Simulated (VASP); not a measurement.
# B9HN10 in VASP: notebook

Runs on B9HN10. Level: PBE. Tasks: single point.

Everything below comes from runs of VASP 6.6.1. Logs are shortened: lines on timing, memory, paths and dates and some standing lists are left out, and cuts for length are marked.

## Step 1: The cell of the first run

The cell holds a slab with vacuum, 20 atoms: a = 7.530 Å, b = 7.530 Å, c = 11.000 Å, α = 90.00°, β = 90.00°, γ = 120.00°.

## Step 2: Single point, PBE

INCAR reads:

```
PREC = Accurate ; ENCUT = 520
EDIFF = 1E-6 ; ISMEAR = 0
SIGMA = 0.05 ; LREAL = False
LASPH = True ; NELM = 120
ALGO = Normal ; ISIF = 2
LWAVE = False ; LCHARG = False
GGA = PE ; NBANDS = 55
GGA_COMPAT = False ; NELMDL = -8
```

KPOINTS reads:

```
regular mesh
0
Gamma
  1 1 1
```

POSCAR reads:

```
B9HN10
1.0
    7.5300000000      0.0000000000      0.0000000000
   -3.7650000000      6.5211710000      0.0000000000
    0.0000000000      0.0000000000     11.0000000000
B N H
9 10 1
Direct
    0.0030881914      0.0048334877      0.0860311818
    0.0005987213      0.3374702182      0.1003347273
    0.0040384360      0.6691241496      0.0907072727
    0.3391868946      0.0052354094      0.0930534545
    0.3274666042      0.3342965550      0.0864829091
    0.3359525967      0.6706202000      0.0943927273
    0.6689066451      0.0077030644      0.1037419091
    0.6696367936      0.3437213960      0.1287345455
    0.6729936688      0.6816107107      0.0856038182
    0.2258894582      0.1152774555      0.0802300000
    0.2233125759      0.4482379008      0.0918120000
    0.2266305681      0.7820337789      0.0908460000
    0.5572885180      0.1162705287      0.1119531818
    0.5557450350      0.4550555414      0.0905160909
    0.5583631451      0.7847940194      0.0942866364
    0.8920366996      0.1145860153      0.0996157273
    0.8940963962      0.4507688880      0.1059040909
    0.8929845307      0.7823347985      0.0825742727
    0.5873896237      0.4430113855      0.2305254545
    0.7037190383      0.5882282492      0.2517450909
```

Potentials or basis: VASP PAW PBE potentials, release 64 (B, N, H).

The run is started by

```
$ cat potpaw_PBE.64/B/POTCAR potpaw_PBE.64/N/POTCAR potpaw_PBE.64/H/POTCAR > POTCAR
$ mpirun -np 1 vasp_gam > vasp.out
```

OUTCAR:

```text
PREC = Accurate
   ENCUT = 520
   EDIFF = 1E-6
   ISMEAR = 0
   LREAL = False
   LASPH = True
   NELM = 120
   ISIF = 2
   GGA = PE
   NELMDL = -8

 ion  position               nearest neighbor table
   1  0.003  0.005  0.086-  16 1.45  18 1.45  10 1.45
   2  0.001  0.337  0.100-  17 1.43  16 1.45  11 1.46
   3  0.004  0.669  0.091-  17 1.43  12 1.45  18 1.47
   4  0.339  0.005  0.093-  13 1.44  12 1.46  10 1.46
   5  0.327  0.334  0.086-  11 1.42  10 1.43  14 1.49
   6  0.336  0.671  0.094-  12 1.44  11 1.45  15 1.45
   7  0.669  0.008  0.104-  13 1.44  16 1.46  15 1.46
   8  0.670  0.344  0.129-  17 1.49  13 1.49  14 1.53  19 1.63
   9  0.673  0.682  0.086-  15 1.42  18 1.44  14 1.48
  10  0.226  0.115  0.080-   5 1.43   1 1.45   4 1.46
  11  0.223  0.448  0.092-   5 1.42   6 1.45   2 1.46
  12  0.227  0.782  0.091-   6 1.44   3 1.45   4 1.46
  13  0.557  0.116  0.112-   4 1.44   7 1.44   8 1.49
  14  0.556  0.455  0.091-   9 1.48   5 1.49   8 1.53  19 1.57
  15  0.558  0.785  0.094-   9 1.42   6 1.45   7 1.46
  16  0.892  0.115  0.100-   1 1.45   2 1.45   7 1.46
  17  0.894  0.451  0.106-   3 1.43   2 1.43   8 1.49
  18  0.893  0.782  0.083-   9 1.44   1 1.45   3 1.47
  19  0.587  0.443  0.231-  20 1.03  14 1.57   8 1.63
  20  0.704  0.588  0.252-  19 1.03

  LATTYP: Found a hexagonal cell.
 ALAT       =     7.5300000000
 C/A-ratio  =     1.4608233732

  Lattice vectors:

 A1 = (   7.5300000000,   0.0000000000,   0.0000000000)
 A2 = (  -3.7650000000,   6.5211710000,   0.0000000000)
 A3 = (   0.0000000000,   0.0000000000,  11.0000000000)

Analysis of symmetry for initial positions (statically):
=====================================================================
 Subroutine PRICEL returns:
 Original cell was already a primitive cell.

 Routine SETGRP: Setting up the symmetry group for a
 hexagonal supercell.

 Subroutine GETGRP returns: Found  1 space group operations
 (whereof  1 operations were pure point group operations)
 out of a pool of 24 trial point group operations.

The static configuration has the point symmetry C_1 .

Analysis of symmetry for dynamics (positions and initial velocities):
=====================================================================
 Subroutine PRICEL returns:
 Original cell was already a primitive cell.

 Routine SETGRP: Setting up the symmetry group for a
 hexagonal supercell.

 Subroutine GETGRP returns: Found  1 space group operations
 (whereof  1 operations were pure point group operations)
 out of a pool of 24 trial point group operations.

The dynamic configuration has the point symmetry C_1 .

 Subroutine INISYM returns: Found  1 space group operations
 (whereof  1 operations are pure point group operations),
 and found     1 'primitive' translations

----------------------------------------------------------------------------------------

                                     Primitive cell

  volume of cell :     540.1486

  direct lattice vectors                    reciprocal lattice vectors
     7.530000000  0.000000000  0.000000000     0.132802125  0.076673346  0.000000000
    -3.765000000  6.521171000  0.000000000     0.000000000  0.153346692  0.000000000
     0.000000000  0.000000000 11.000000000     0.000000000  0.000000000  0.090909091

  length of vectors
     7.530000000  7.529999748 11.000000000     0.153346687  0.153346692  0.090909091

  position of ions in fractional coordinates (direct lattice)
     0.003088191  0.004833488  0.086031182
     0.000598721  0.337470218  0.100334727
     0.004038436  0.669124150  0.090707273
     0.339186895  0.005235409  0.093053455
     0.327466604  0.334296555  0.086482909
     0.335952597  0.670620200  0.094392727
     0.668906645  0.007703064  0.103741909
     0.669636794  0.343721396  0.128734546
     0.672993669  0.681610711  0.085603818
     0.225889458  0.115277455  0.080230000
     0.223312576  0.448237901  0.091812000
     0.226630568  0.782033779  0.090846000
     0.557288518  0.116270529  0.111953182
     0.555745035  0.455055541  0.090516091
     0.558363145  0.784794019  0.094286636
     0.892036700  0.114586015  0.099615727
     0.894096396  0.450768888  0.105904091
     0.892984531  0.782334799  0.082574273
     0.587389624  0.443011386  0.230525454
     0.703719038  0.588228249  0.251745091

  ion indices of the primitive-cell ions
   primitive index   ion index
                 1           1
                 2           2
                 3           3
                 4           4
                 5           5
                 6           6
                 7           7
                 8           8
                 9           9
                10          10
                11          11
                12          12
                13          13
                14          14
                15          15
                16          16
                17          17
                18          18
                19          19
                20          20

----------------------------------------------------------------------------------------

 KPOINTS: regular mesh

Automatic generation of k-mesh.
 Grid dimensions read from file:
 generate k-points for:    1    1    1

 Generating k-lattice:

  Cartesian coordinates                     Fractional coordinates (reciprocal lattice)
     0.132802125  0.076673346  0.000000000     1.000000000  0.000000000  0.000000000
     0.000000000  0.153346692  0.000000000     0.000000000  1.000000000  0.000000000
     0.000000000  0.000000000  0.090909091     0.000000000  0.000000000  1.000000000

  Length of vectors
     0.153346687  0.153346692  0.090909091

  Shift w.r.t. Gamma in fractional coordinates (k-lattice)
     0.000000000  0.000000000  0.000000000

 Subroutine IBZKPT returns following result:
 ===========================================

 Found      1 irreducible k-points:

 Following reciprocal coordinates:
            Coordinates               Weight
  0.000000  0.000000  0.000000      1.000000
   k-points           NKPTS =      1   k-points in BZ     NKDIM =      1   number of bands    NBANDS=     55
   number of dos      NEDOS =    301   number of ions     NIONS =     20
   total plane-waves  NPLWV = 263424
   dimension x,y,z NGX =    56 NGY =   56 NGZ =   84
   dimension x,y,z NGXF=   112 NGYF=  112 NGZF=  168
   ions per type =               9  10   1
   NGX,Y,Z   is equivalent  to a cutoff of  12.36, 12.36, 12.70 a.u.
   NGXF,Y,Z  is equivalent  to a cutoff of  24.73, 24.73, 25.39 a.u.
 SYSTEM =  unknown system
   PREC   = accura    normal or accurate (medium, high low for compatibility)
   ISTART =      0    job   : 0-new  1-cont  2-samecut
   ICHARG =      2    charge: 1-file 2-atom 10-const
   ISPIN  =      1    spin polarized calculation?
   LNONCOLLINEAR =      F non collinear calculations
   LSORBIT =      F    spin-orbit coupling
   LASPH  =      T    aspherical Exc in radial PAW
   ENCUT  =  520.0 eV  38.22 Ry    6.18 a.u.  14.00 14.00 20.45*2*pi/ulx,y,z
   NELM   =    120;   NELMIN=  2; NELMDL= -8     # of ELM steps
   EDIFF  = 0.1E-05   stopping-criterion for ELM
   LREAL  =      F    real-space projection
   EDIFFG = 0.1E-04   stopping-criterion for IOM
   NSW    =      0    number of steps for IOM
   IBRION =     -1    ionic relax: 0-MD 1-quasi-New 2-CG
   NFREE  =      0    steps in history (QN), initial steepest desc. (CG)
   ISIF   =      2    stress and relaxation
   ISYM   =      2    0-nonsym 1-usesym 2-fastsym
   POTIM  = 0.5000    time-step for ionic-motion
   TEBEG  =    0.0;   TEEND  =   0.0 temperature during run
   PSTRESS=    0.0 pullay stress
   NELECT =      78.0000    total number of electrons
   NUPDOWN=      -1.0000    fix difference up-down
   EMIN   =  10.00;   EMAX   =-10.00  energy-range for DOS
   EFERMI =   0.00;   METHOD = LEGACY
   ISMEAR =     0;   SIGMA  =   0.05  broadening in eV -4-tet -1-fermi 0-gaus
   EFERMI_NEDOS =   21; number of points for ismear=-14 and -15
   IALGO  =     38    algorithm
   IMIX   =      4    mixing-type and parameters
     AMIX     =   0.40;   BMIX     =  1.00
     AMIX_MAG =   1.60;   BMIX_MAG =  1.00
  volume/ion in A,a.u.               =      27.01       182.26
  Fermi-wavevector in a.u.,A,eV,Ry     =   0.858886  1.623058 10.036805  0.737684
  Thomas-Fermi vector in A             =   1.976157
   LORBIT       =      0    0 simple, 1 ext, 2 COOP (PROOUT), +10 PAW based schemes
   GGA     = PE    functional components
   LHFCALC =     F    Hartree Fock is set to
   AEXX    =    0.0000 exact exchange contribution
   IVDW    =     0    specifies the selected vdW correction
   LEPSILON=     F    determine dielectric tensor
   LRPA    =     F    only Hartree local field effects (RPA)
 non-spin polarized calculation
 Gauss-broadening in eV      SIGMA  =   0.05
  energy-cutoff  :      520.00
  volume of cell :      540.15
 maximum number of plane-waves:      7254
   NGX = 29   NGY = 29   NGZ = 41

 number of electron      77.9999999 magnetization

 Free energy of the ion-electron system (eV)
  ---------------------------------------------------
  ext. energy  EPLUGINS =         0.00000000
  ---------------------------------------------------
  free energy    TOTEN  =      -166.05186974 eV

  energy without entropy =     -166.05186974  energy(sigma->0) =     -166.05186974

 E-fermi :  -2.6441     XC(G=0):  -4.0552

 val. band max:       -2.9515173046   @ k =   0.0000   0.0000   0.0000
 cond. band min:       0.9846504178   @ k =   0.0000   0.0000   0.0000
 fundamental gap:      3.9361677224
 Fermi energy:        -2.6440967952

 k-point     1 :       0.0000    0.0000    0.0000
  band No.  band energies     occupation
      1     -22.4920      2.00000
      2     -20.5038      2.00000
      3     -19.1912      2.00000
      4     -19.1436      2.00000
      5     -19.0043      2.00000
      6     -18.9058      2.00000
      7     -18.8436      2.00000
      8     -17.6281      2.00000
      9     -17.2864      2.00000
     10     -15.8764      2.00000
     11     -11.7715      2.00000
     12     -11.2955      2.00000
     13     -11.0052      2.00000
     14     -10.7092      2.00000
     15     -10.4311      2.00000
     16     -10.3251      2.00000
     17     -10.2711      2.00000
     18     -10.2458      2.00000
     19     -10.1521      2.00000
     20     -10.1341      2.00000
     21      -8.6935      2.00000
     22      -8.0847      2.00000
     23      -7.2497      2.00000
     24      -7.0787      2.00000
     25      -6.9996      2.00000
     26      -6.9285      2.00000
     27      -6.8617      2.00000
     28      -6.8436      2.00000
     29      -6.5882      2.00000
     30      -6.0527      2.00000
     31      -5.9723      2.00000
     32      -5.8458      2.00000
     33      -5.7144      2.00000
     34      -4.8429      2.00000
     35      -4.6728      2.00000
     36      -4.4148      2.00000
     37      -4.0783      2.00000
     38      -3.2637      2.00000
     39      -2.9515      2.00000
     40       0.9847      0.00000
     41       1.2920      0.00000
     42       1.4595      0.00000
     43       2.1768      0.00000
     44       2.8620      0.00000
     45       3.3511      0.00000
     46       3.5339      0.00000
     47       3.6057      0.00000
     48       3.7144      0.00000
     49       3.8386      0.00000
     50       3.9484      0.00000
     51       4.3387      0.00000
 [bands above 51 left out]

------------------------ aborting loop because EDIFF is reached ----------------------------------------

  FORCE on cell =-STRESS in cart. coord.  units (eV):
  Direction    XX          YY          ZZ          XY          YZ          ZX
  --------------------------------------------------------------------------------------
  -------------------------------------------------------------------------------------
  Total        2.8374640      2.6584834      0.5982642      1.1414981     -2.3833172      1.4605624
  in kB        8.4164256      7.8855373      1.7745585      3.3858874     -7.0693451      4.3322892
  external PRESSURE =       6.0255072 kB  Pullay stress =       0.0000000 kB

 VOLUME and BASIS-vectors are now :
 -----------------------------------------------------------------------------
  energy-cutoff  :      520.00
  volume of cell :      540.15
      direct lattice vectors                 reciprocal lattice vectors
     7.530000000  0.000000000  0.000000000     0.132802125  0.076673346  0.000000000
    -3.765000000  6.521171000  0.000000000     0.000000000  0.153346692  0.000000000
     0.000000000  0.000000000 11.000000000     0.000000000  0.000000000  0.090909091

 POSITION                                       TOTAL-FORCE (eV/Angst)
 -----------------------------------------------------------------------------------
      0.00506      0.03152      0.94634        -0.035241      0.097963      0.023981
     -1.26607      2.20070      1.10368        -0.062975      0.098082     -0.107736
     -2.48884      4.36347      0.99778        -0.029824      0.052025      0.007610
      2.53437      0.03414      1.02359        -0.037079      0.101387      0.082518
      1.20720      2.18000      0.95131        -0.059661      0.120044      0.033756
      0.00484      4.37323      1.03832        -0.078760      0.078185     -0.236741
      5.00787      0.05023      1.14116        -0.064543      0.103688     -0.094053
      3.74825      2.24147      1.41608         0.012538      0.017078      0.576258
      2.50138      4.44490      0.94164        -0.069948      0.070458     -0.469063
      1.26693      0.75174      0.88253        -0.041988      0.100017      0.165622
     -0.00607      2.92304      1.00993        -0.056453      0.083597     -0.269444
     -1.23783      5.09978      0.99931        -0.051568      0.077041     -0.099810
      3.75862      0.75822      1.23148        -0.034831      0.048210      0.162096
      2.47148      2.96749      0.99568        -0.184857      0.236270      0.167516
      1.24972      5.11778      1.03715        -0.026642      0.054765     -0.314930
      6.28562      0.74723      1.09577        -0.044571      0.080529     -0.063361
      5.03540      2.93954      1.16494        -0.006019      0.088517      0.093220
      3.77868      5.10174      0.90832        -0.069234      0.056348      0.005400
      2.75511      2.88895      2.53578         0.846693     -1.471533      0.129800
      3.08433      3.83594      2.76920         0.094963     -0.092668      0.207361
 -----------------------------------------------------------------------------------
    total drift:                               -0.000446      0.000313     -0.000924

  FREE ENERGIE OF THE ION-ELECTRON SYSTEM (eV)
  ---------------------------------------------------
  free  energy   TOTEN  =      -166.0518697366 eV

  energy  without entropy=     -166.0518697366  energy(sigma->0) =     -166.05186974
```

Run time: 2 min. Hardware: 1 thread of Intel Xeon 8481C, shared host; peak memory 0.56 GiB.

Results:

```
Free energy   : -166.0519 eV
Largest force : 1.703 eV/Å
```

Forces in eV/Å, atoms in the order of the input:
```
B   -0.035  0.098  0.024
B   -0.063  0.098 -0.108
B   -0.030  0.052  0.008
B   -0.037  0.101  0.083
B   -0.060  0.120  0.034
B   -0.079  0.078 -0.237
B   -0.065  0.104 -0.094
B    0.013  0.017  0.576
B   -0.070  0.070 -0.469
N   -0.042  0.100  0.166
N   -0.056  0.084 -0.269
N   -0.052  0.077 -0.100
N   -0.035  0.048  0.162
N   -0.185  0.236  0.168
N   -0.027  0.055 -0.315
N   -0.045  0.081 -0.063
N   -0.006  0.089  0.093
N   -0.069  0.056  0.005
N    0.847 -1.472  0.130
H    0.095 -0.093  0.207
```

Caveat: the k points lie up to 0.96 Å⁻¹ apart, too coarse for converged energies, forces and pressures; there is no dipole correction, which matters where the two faces differ.

## Step 3: Single point, PBE

INCAR reads:

```
  PREC = Accurate
  ENCUT = 520
  EDIFF = 1E-6
  ISMEAR = 0
  SIGMA = 0.05
  LREAL = F
  LASPH = T
  NELM = 120
  ALGO = Normal
  ISIF = 2
  LWAVE = F
  LCHARG = F
  GGA = PE
  NBANDS = 55
  GGA_COMPAT = F
  NELMDL = -8
```

KPOINTS reads:

```
regular mesh
0
Gamma
  2 2 1
```

POSCAR reads:

```
B9HN10
1.0
    7.5300000000      0.0000000000      0.0000000000
   -3.7650000000      6.5211710000      0.0000000000
    0.0000000000      0.0000000000     11.0000000000
B N H
9 10 1
Direct
    0.0024516157      0.0095579460      0.0906932727
    0.0012555919      0.3426628438      0.0872252727
    0.0028456037      0.6736699590      0.0916642727
    0.3380357635      0.0093708630      0.0900794545
    0.3278673151      0.3397659715      0.0962711818
    0.3353312686      0.6760649276      0.0819262727
    0.6687746886      0.0102096694      0.0848549091
    0.6731162104      0.3366557939      0.1293716364
    0.6713632865      0.6827669448      0.0950959091
    0.2246615294      0.1202489553      0.0929357273
    0.2238925870      0.4533814556      0.0824703636
    0.2248677945      0.7867993340      0.0833146364
    0.5575036978      0.1172217382      0.0924153636
    0.5527902151      0.4582497530      0.1164600000
    0.5582001544      0.7871089410      0.0803500909
    0.8915902689      0.1198155975      0.0879386364
    0.8944382155      0.4542806806      0.0968396364
    0.8912304191      0.7865734544      0.0950860000
    0.5946363028      0.3902858858      0.2425665455
    0.7044712586      0.5249672183      0.2815321818
```

Potentials or basis: VASP PAW PBE potentials, release 64 (B, N, H).

The run is started by

```
$ cat potpaw_PBE.64/B/POTCAR potpaw_PBE.64/N/POTCAR potpaw_PBE.64/H/POTCAR > POTCAR
$ mpirun -np 1 vasp_std > vasp.out
```

Wall time 5.8 min (1 thread of Intel Xeon 8481C, shared host); peak memory 0.57 GiB.

The run converged. Its results:

```yaml
Free_energy: -167.4107 eV
Largest_force: 0.070 eV/Å
Band_gap_on_the_k_mesh: 3.43 eV
```

Forces on the atoms (eV/Å):
```
B    0.004 -0.005  0.002
B    0.001 -0.007  0.001
B   -0.002  0.000 -0.003
B    0.000  0.001  0.001
B    0.007 -0.007 -0.007
B    0.004 -0.004  0.002
B    0.001 -0.002  0.004
B    0.018 -0.021 -0.046
B    0.002 -0.006 -0.003
N    0.002 -0.003 -0.003
N    0.001 -0.003  0.006
N    0.003 -0.006  0.006
N    0.001 -0.003  0.011
N   -0.017  0.007 -0.038
N    0.002 -0.003  0.012
N    0.002 -0.003  0.005
N    0.001 -0.002  0.003
N    0.003 -0.006  0.000
N   -0.025  0.039  0.052
H   -0.008  0.033 -0.005
```

Levels at points of the mesh, in eV from the valence-band top:
```csv
k point,band 36,band 37,band 38,band 39,band 40,band 41,band 42,band 43
"(0.00, 0.00, 0.00)",-1.69,-1.14,-0.25,-0.02,3.78,4.29,4.38,5.26
"(0.50, 0.00, 0.00)",-1.42,-1.35,-0.86,-0.14,3.77,4.66,5.04,5.12
"(0.00, 0.50, 0.00)",-1.37,-1.20,-0.88,-0.22,3.80,4.64,4.99,5.09
"(0.50, 0.50, 0.00)",-1.34,-1.21,-0.94,0.00,3.43,4.69,5.07,5.11
```

Caveat: the k points lie up to 0.48 Å⁻¹ apart; there is no dipole correction, which matters where the two faces differ.

[end of part 1 of 2]
